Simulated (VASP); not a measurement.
# TiC (I4/mmm) in VASP: notebook

The runs below take TiC through single point, with PBE.

Program: VASP 6.6.1. These are calculated values, not measurements. Logs are shortened: lines on timing, memory, paths and dates and some standing lists are left out, and cuts for length are marked.

## (1) The cell of the first run

The structure is tetragonal, space group I4/mmm (No. 139). Conventional cell: a = 3.140 Å, b = 3.140 Å, c = 4.116 Å, α = 90.00°, β = 90.00°, γ = 90.00°. Within 2.7 Å of Ti (site symmetry 4/mmm) lie 6 C at 2.06 to 2.22 Å. C (site symmetry 4/mmm) has 6 Ti at 2.06 to 2.22 Å within 2.7 Å.

## (2) Single point, PBE (strain +0.025 along x and y, -0.050 along z)

Contents of INCAR:

```
PREC = Accurate
ENCUT = 520
EDIFF = 1E-7
ISMEAR = 0
SIGMA = 0.15
LREAL = False
LASPH = True
NELM = 100
ALGO = Normal
ISIF = 2
LWAVE = False
LCHARG = True
GGA = PE
LELF = True
LVHAR = True
NBANDS = 15
```

Contents of KPOINTS:

```
regular mesh
0
Gamma
  24 24 24
```

Contents of POSCAR:

```
TiC
1.0
    0.0000000000      2.2206230637      2.0581384493
    2.2206230637      0.0000000000      2.0581384493
    2.2206230637      2.2206230637      0.0000000000
Ti C
1 1
Direct
    0.0000000000      0.0000000000      0.0000000000
    0.5000000000      0.5000000000      0.5000000000
```

Potentials or basis: VASP PAW PBE potentials, release 64 (Ti_sv, C).

Command:

```sh
> cat potpaw_PBE.64/Ti_sv/POTCAR potpaw_PBE.64/C/POTCAR > POTCAR
> mpirun -np 1 vasp_std > vasp.out
```

OUTCAR:

```text
PREC = Accurate
   ENCUT = 520
   EDIFF = 1E-7
   ISMEAR = 0
   LREAL = False
   LASPH = True
   NELM = 100
   ISIF = 2
   GGA = PE

 ion  position               nearest neighbor table
   1  0.000  0.000  0.000-   2 2.06   2 2.06   2 2.22   2 2.22   2 2.22   2 2.22
   2  0.500  0.500  0.500-   1 2.06   1 2.06   1 2.22   1 2.22   1 2.22   1 2.22

  LATTYP: Found a body centered tetragonal cell.
 ALAT       =     3.1404352536
 C/A-ratio  =     1.3107345212

  Lattice vectors:

 A1 = (   0.0000000000,  -2.2206230637,  -2.0581384493)
 A2 = (   0.0000000000,   2.2206230637,  -2.0581384493)
 A3 = (   2.2206230637,   0.0000000000,   2.0581384493)

Analysis of symmetry for initial positions (statically):
=====================================================================
 Subroutine PRICEL returns:
 Original cell was already a primitive cell.

 Routine SETGRP: Setting up the symmetry group for a
 body centered tetragonal supercell.

 Subroutine GETGRP returns: Found 16 space group operations
 (whereof 16 operations were pure point group operations)
 out of a pool of 16 trial point group operations.

The static configuration has the point symmetry D_4h.

Analysis of symmetry for dynamics (positions and initial velocities):
=====================================================================
 Subroutine PRICEL returns:
 Original cell was already a primitive cell.

 Routine SETGRP: Setting up the symmetry group for a
 body centered tetragonal supercell.

 Subroutine GETGRP returns: Found 16 space group operations
 (whereof 16 operations were pure point group operations)
 out of a pool of 16 trial point group operations.

The dynamic configuration has the point symmetry D_4h.

 Subroutine INISYM returns: Found 16 space group operations
 (whereof 16 operations are pure point group operations),
 and found     1 'primitive' translations

----------------------------------------------------------------------------------------

                                     Primitive cell

  volume of cell :      20.2980

  direct lattice vectors                    reciprocal lattice vectors
     0.000000000  2.220623064  2.058138449    -0.225162031  0.225162031  0.242937981
     2.220623064  0.000000000  2.058138449     0.225162031 -0.225162031  0.242937981
     2.220623064  2.220623064  0.000000000     0.225162031  0.225162031 -0.242937981

  length of vectors
     3.027722026  3.027722026  3.140435254     0.400518094  0.400518094  0.400518094

[... 90 lines left out ...]
   PSTRESS=    0.0 pullay stress
   NELECT =      16.0000    total number of electrons
   NUPDOWN=      -1.0000    fix difference up-down
   EMIN   =  10.00;   EMAX   =-10.00  energy-range for DOS
   EFERMI =   0.00;   METHOD = LEGACY
   ISMEAR =     0;   SIGMA  =   0.15  broadening in eV -4-tet -1-fermi 0-gaus
   EFERMI_NEDOS =   21; number of points for ismear=-14 and -15
   IALGO  =     38    algorithm
   IMIX   =      4    mixing-type and parameters
     AMIX     =   0.40;   BMIX     =  1.00
     AMIX_MAG =   1.60;   BMIX_MAG =  1.00
  volume/ion in A,a.u.               =      10.15        68.49
  Fermi-wavevector in a.u.,A,eV,Ry     =   1.512273  2.857781 31.116092  2.286968
  Thomas-Fermi vector in A             =   2.622219
   LORBIT       =      0    0 simple, 1 ext, 2 COOP (PROOUT), +10 PAW based schemes
   GGA     = PE    functional components
   LHFCALC =     F    Hartree Fock is set to
   AEXX    =    0.0000 exact exchange contribution
   IVDW    =     0    specifies the selected vdW correction
   LEPSILON=     F    determine dielectric tensor
   LRPA    =     F    only Hartree local field effects (RPA)
 non-spin polarized calculation
 Gauss-broadening in eV      SIGMA  =   0.15
  energy-cutoff  :      520.00
  volume of cell :       20.30
 maximum number of plane-waves:       564
   NGX = 11   NGY = 11   NGZ = 11

 number of electron      16.0000001 magnetization

 Free energy of the ion-electron system (eV)
  ---------------------------------------------------
  ext. energy  EPLUGINS =         0.00000000
  ---------------------------------------------------
  free energy    TOTEN  =       -18.60547517 eV

  energy without entropy =      -18.60221478  energy(sigma->0) =      -18.60384497

 E-fermi :   9.4402     XC(G=0): -12.6911

 val. band max:        9.4324683137   @ k =   0.4583   0.0000   0.4167
 cond. band min:       9.4461088841   @ k =   0.3333   0.0000   0.2917
 fundamental gap:      0.0136405704
 Fermi energy:         9.4402210482

 k-point     1 :       0.0000    0.0000    0.0000
  band No.  band energies     occupation
      1     -47.1382      2.00000
      2     -23.1942      2.00000
      3     -23.1942      2.00000
      4     -23.1110      2.00000
      5      -2.9804      2.00000
      6       9.9620      0.00000
      7       9.9620      0.00000
      8      10.5057      0.00000
      9      10.8639      0.00000
     10      11.0027      0.00000
     11      11.0027      0.00000
     12      11.2750      0.00000
     13      11.3149      0.00000
     14      20.0857      0.00000
[... 401 lines left out ...]
      2     -23.6512      2.00000
      3     -23.2727      2.00000
      4     -23.1640      2.00000
      5       0.3460      2.00000
      6       3.8466      2.00000
      7       6.5210      2.00000
      8       6.5448      2.00000
      9      12.0039      0.00000
     10      12.5256      0.00000
     11      13.5354      0.00000
     12      16.7891      0.00000
     13      17.5706      0.00000
     14      18.3744      0.00000
     15      23.8932      0.00000

 [... further k-points ...]

------------------------ aborting loop because EDIFF is reached ----------------------------------------

  FORCE on cell =-STRESS in cart. coord.  units (eV):
  Direction    XX          YY          ZZ          XY          YZ          ZX
  --------------------------------------------------------------------------------------
  -------------------------------------------------------------------------------------
  Total       -1.0137272     -1.0137272      3.3523378      0.0000000     -0.0000000      0.0000000
  in kB      -80.0161075    -80.0161075    264.6086743      0.0000000     -0.0000000      0.0000000
  external PRESSURE =      34.8588198 kB  Pullay stress =       0.0000000 kB

 VOLUME and BASIS-vectors are now :
 -----------------------------------------------------------------------------
  energy-cutoff  :      520.00
  volume of cell :       20.30
      direct lattice vectors                 reciprocal lattice vectors
     0.000000000  2.220623064  2.058138449    -0.225162031  0.225162031  0.242937981
     2.220623064  0.000000000  2.058138449     0.225162031 -0.225162031  0.242937981
     2.220623064  2.220623064  0.000000000     0.225162031  0.225162031 -0.242937981

 POSITION                                       TOTAL-FORCE (eV/Angst)
 -----------------------------------------------------------------------------------
      0.00000      0.00000      0.00000        -0.000000      0.000000     -0.000000
      2.22062      2.22062      2.05814         0.000000     -0.000000      0.000000
 -----------------------------------------------------------------------------------
    total drift:                                0.000000     -0.000000     -0.000000

  FREE ENERGIE OF THE ION-ELECTRON SYSTEM (eV)
  ---------------------------------------------------
  free  energy   TOTEN  =       -18.6054751685 eV

  energy  without entropy=      -18.6022147804  energy(sigma->0) =      -18.60384497
```

OSZICAR:

```text
N       E                     dE             d eps       ncg     rms          rms(c)
DAV:   1     0.118373111226E+03    0.11837E+03   -0.79931E+03 32054   0.128E+03
DAV:   2    -0.165040034664E+02   -0.13488E+03   -0.12622E+03 34158   0.335E+02
DAV:   3    -0.239514844084E+02   -0.74475E+01   -0.73249E+01 41627   0.775E+01
DAV:   4    -0.241966260373E+02   -0.24514E+00   -0.24491E+00 40127   0.129E+01
DAV:   5    -0.242024827943E+02   -0.58568E-02   -0.58551E-02 41265   0.177E+00    0.185E+01
DAV:   6    -0.192296117014E+02    0.49729E+01   -0.11975E+01 45145   0.564E+01    0.695E+00
DAV:   7    -0.186389948050E+02    0.59062E+00   -0.21312E+00 37297   0.208E+01    0.501E+00
DAV:   8    -0.186116329899E+02    0.27362E-01   -0.11525E-01 37195   0.383E+00    0.315E+00
DAV:   9    -0.186082322933E+02    0.34007E-02   -0.83337E-02 42689   0.377E+00    0.718E-01
DAV:  10    -0.186068329928E+02    0.13993E-02   -0.10297E-02 42719   0.138E+00    0.532E-01
DAV:  11    -0.186055184955E+02    0.13145E-02   -0.26095E-03 36861   0.719E-01    0.984E-02
DAV:  12    -0.186054780452E+02    0.40450E-04   -0.21311E-04 36622   0.141E-01    0.233E-02
DAV:  13    -0.186054754551E+02    0.25901E-05   -0.17059E-05 38855   0.473E-02    0.791E-03
DAV:  14    -0.186054753372E+02    0.11797E-06   -0.46863E-07 38885   0.740E-03    0.398E-03
DAV:  15    -0.186054751934E+02    0.14378E-06   -0.11803E-07 33836   0.350E-03    0.343E-04
DAV:  16    -0.186054751685E+02    0.24840E-07   -0.10007E-08 19921   0.914E-04
   1 F= -.18605475E+02 E0= -.18603845E+02  d E =-.326039E-02
```

stdout:

```text
POSCAR found type information on POSCAR TiC
 POSCAR found :  2 types and       2 ions
 scaLAPACK will be used
 LDA part: xc-table for (Slater+PW92), standard interpolation
 POSCAR, INCAR and KPOINTS ok, starting setup
 FFT: planning ... GRIDC
 FFT: planning ... GRID_SOFT
 FFT: planning ... GRID
 WAVECAR not read
 entering main loop
```

Run time: 3.3 min. Hardware: 1 thread of Intel Xeon Platinum 8259CL at 2.50GHz (Skylake/Cascade Lake), shared host; peak memory 0.42 GiB.

Results:

```
Free energy            : -18.6055 eV
Pressure               : 3.5 GPa
Band gap on the k mesh : zero (bands 8 and 9 overlap by 1.92 eV)
```

Caveat: the cell differs from its parent crystal (strain +0.025 along x and y, -0.050 along z); the stress differs along the axes, from -8 to 26 GPa.

## (3) Single point, PBE (strain +0.025 along x and y, -0.025 along z)

Contents of INCAR:

```
SYSTEM = TiC
PREC     = Accurate       ! precision mode
ENCUT    = 520            ! plane-wave cutoff, eV
EDIFF    = 1E-6           ! SCF threshold, eV
ISMEAR   = 0              ! smearing method
SIGMA    = 0.15           ! smearing width, eV
LREAL    = .False.        ! projectors in reciprocal space
LASPH    = .True.         ! aspherical terms in the spheres
NELM     = 60             ! most SCF steps
ALGO     = Normal         ! electronic algorithm
ISIF     = 2              ! what is computed and relaxed
LWAVE    = .False.        ! write WAVECAR
LCHARG   = .False.        ! write CHGCAR
GGA      = PE             ! functional
NBANDS   = 15             ! bands
```

Contents of KPOINTS:

```
Automatic mesh
0
Gamma
  24 24 24
  0 0 0
```

Contents of POSCAR:

```
TiC
1.0
    0.0000000000      2.2206230637      2.1122999875
    2.2206230637      0.0000000000      2.1122999875
    2.2206230637      2.2206230637      0.0000000000
Ti C
1 1
Direct
    0.0000000000      0.0000000000      0.0000000000
    0.5000000000      0.5000000000      0.5000000000
```

Potentials or basis: VASP PAW PBE potentials, release 64 (Ti_sv, C).

Command:

```sh
> cat potpaw_PBE.64/Ti_sv/POTCAR potpaw_PBE.64/C/POTCAR > POTCAR
> mpirun -np 1 vasp_std > vasp.out
```

It took 3 min on 1 thread of Intel Xeon Platinum 8259CL at 2.50GHz (Skylake/Cascade Lake), shared host; peak memory 0.43 GiB.

Results (log left out):

```yaml
Free_energy: -18.6626 eV
Pressure: -4.4 GPa
Band_gap_on_the_k_mesh: zero (bands 8 and 9 overlap by 1.65 eV)
```

Stress tensor (GPa, compression positive):
```
-10.85   0.00   0.00
  0.00 -10.85   0.00
  0.00   0.00   8.36
```

Levels at points of the mesh, in eV from the Fermi level:
```tsv
k point	band 5	band 6	band 7	band 8	band 9	band 10	band 11	band 12
(0.00, 0.00, 0.00)	-12.29	0.57	0.57	0.92	1.47	1.58	1.58	1.76
(0.50, 0.00, 0.00)	-8.91	-5.73	-2.88	-2.81	2.70	2.93	3.99	7.57
(0.50, 0.50, 0.00)	-9.97	-3.05	-1.61	-0.31	-0.31	2.63	3.41	3.41
(0.50, 0.00, 0.50)	-10.07	-3.58	-1.51	0.06	0.09	2.57	3.23	3.51
```

Caveat: the cell differs from its parent crystal (strain +0.025 along x and y, -0.025 along z); the stress differs along the axes, from -11 to 8 GPa.

## (4) Single point, PBE (strain +0.050 along x and y, -0.050 along z)

Contents of INCAR:

```
SYSTEM = TiC
PREC     = Accurate       ! precision mode
ENCUT    = 520            ! plane-wave cutoff, eV
EDIFF    = 1E-6           ! SCF threshold, eV
ISMEAR   = 0              ! smearing method
SIGMA    = 0.15           ! smearing width, eV
LREAL    = .FALSE.        ! projectors in reciprocal space
LASPH    = .TRUE.         ! aspherical terms in the spheres
NELM     = 60             ! most SCF steps
ALGO     = Normal         ! electronic algorithm
ISIF     = 2              ! what is computed and relaxed
LWAVE    = .FALSE.        ! write WAVECAR
LCHARG   = .FALSE.        ! write CHGCAR
GGA      = PE             ! functional
NBANDS   = 15             ! bands
```

Contents of KPOINTS:

```
Automatic mesh
0
G
  24 24 24
  0 0 0
```

Contents of POSCAR:

```
TiC
1.0
    0.0000000000      2.2747846019      2.0581384493
    2.2747846019      0.0000000000      2.0581384493
    2.2747846019      2.2747846019      0.0000000000
Ti C
1 1
Direct
    0.0000000000      0.0000000000      0.0000000000
    0.5000000000      0.5000000000      0.5000000000
```

Command:

```sh
> cat potpaw_PBE.64/Ti_sv/POTCAR potpaw_PBE.64/C/POTCAR > POTCAR
> mpirun -np 1 vasp_std > vasp.out
```

Run time: 2.9 min. Hardware: 1 thread of Intel Xeon Platinum 8259CL at 2.50GHz (Skylake/Cascade Lake), shared host; peak memory 0.43 GiB.

It converged, with:

| Quantity | Value |
| --- | --- |
| Free energy | -18.5202 eV |
| Pressure | -6.0 GPa |
| Band gap on the k mesh | zero (bands 8 and 9 overlap by 2.12 eV) |

Stress tensor (GPa, compression positive):
```
-18.89   0.00   0.00
  0.00 -18.89   0.00
  0.00   0.00  19.88
```

Levels at points of the mesh, in eV from the Fermi level:
| k point | band 4 | band 5 | band 6 | band 7 | band 8 | band 9 | band 10 | band 11 | band 12 | band 13 |
| --- | --- | --- | --- | --- | --- | --- | --- | --- | --- | --- |
| (0.00, 0.00, 0.00) | -32.68 | -12.21 | 0.47 | 0.47 | 1.13 | 1.25 | 1.48 | 1.48 | 1.70 | 1.83 |
| (0.50, 0.00, 0.00) | -32.73 | -8.89 | -5.65 | -2.91 | -2.81 | 2.52 | 2.98 | 3.97 | 7.09 | 7.78 |
| (0.50, 0.50, 0.00) | -32.99 | -9.88 | -2.65 | -1.61 | -0.57 | -0.57 | 2.58 | 3.30 | 3.30 | 6.00 |
| (0.50, 0.00, 0.50) | -32.84 | -10.07 | -3.72 | -1.40 | 0.16 | 0.23 | 2.40 | 2.99 | 3.48 | 5.19 |

Caveat: the cell differs from its parent crystal (strain +0.050 along x and y, -0.050 along z); the stress differs along the axes, from -19 to 20 GPa.

## (5) The runs side by side

| cell | gap on the mesh (eV) | pressure (GPa) |
| --- | --- | --- |
| a = 3.028, b = 3.028, c = 3.140 Å, angles 58.8, 58.8, 62.5°, 2 atoms | none | 3.5 |
| a = 3.065, b = 3.065, c = 3.140 Å, angles 59.2, 59.2, 61.6°, 2 atoms | none | -4.4 |
| a = 3.068, b = 3.068, c = 3.217 Å, angles 58.4, 58.4, 63.2°, 2 atoms | none | -6.0 |

Alike in all rows: task single point; level PBE; potentials or basis VASP PAW PBE potentials, release 64 (Ti_sv, C); no spin polarisation; k mesh 24 × 24 × 24; cutoff (eV) 520; smearing gaussian 0.15 eV.

Caveats: the stress differs along the axes, from -8 to 26 GPa (at least some runs); the stress differs along the axes, from -11 to 8 GPa (at least some runs); the stress differs along the axes, from -19 to 20 GPa (at least some runs).

Total energies depend on the potentials used, so only differences within one code and one set of settings carry meaning.
